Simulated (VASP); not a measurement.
A run of VASP 6.6.1 is set up as follows.

The input INCAR:

```
SYSTEM = YTl4
  PREC = Accurate
  ENCUT = 500
  EDIFF = 1E-6
  ISMEAR = 0
  SIGMA = 0.2
  LREAL = .False.
  LASPH = .True.
  NELM = 120
  ALGO = Normal
  ISIF = 2
  LWAVE = .False.
  LCHARG = .False.
  GGA = PE
  NBANDS = 40
  GGA_COMPAT = .False.
```

The input KPOINTS:

```
Automatic mesh
0
Gamma
  4 4 4
  0 0 0
```

The input POSCAR:

```
YTl4
1.0
   -3.5930779086      3.5930779086      3.5930779086
    3.5930779086     -3.5930779086      3.5930779086
    3.5930779086      3.5930779086     -3.5930779086
Y Tl
1 4
Direct
    0.0000000000      0.0000000000      0.0000000000
    0.0000000000      0.0000000000      0.5000000000
    0.0000000000      0.5000000000      0.0000000000
    0.5000000000      0.0000000000      0.0000000000
    0.5000000000      0.5000000000      0.5000000000
```

Potentials or basis: VASP PAW PBE potentials, release 64 (Y_sv, Tl_d).

Run with:

```sh
$ cat potpaw_PBE.64/Y_sv/POTCAR potpaw_PBE.64/Tl_d/POTCAR > POTCAR
$ mpirun -np 1 vasp_std > vasp.out
```

Question: Estimate the pressure.

Answer: 0.2 GPa.

Question: Predict the band gap on the k mesh.

Answer: Zero (an odd number of electrons rules out a gap without spin polarisation).

Caveat: spin-orbit coupling is left out, which moves the levels of the heavy elements.

Run time: the PBE single point behind this (5 atoms in its input) took 71 s of wall time on one MPI rank of Intel Xeon 8481C. The host was shared with other jobs, which can slow a run.
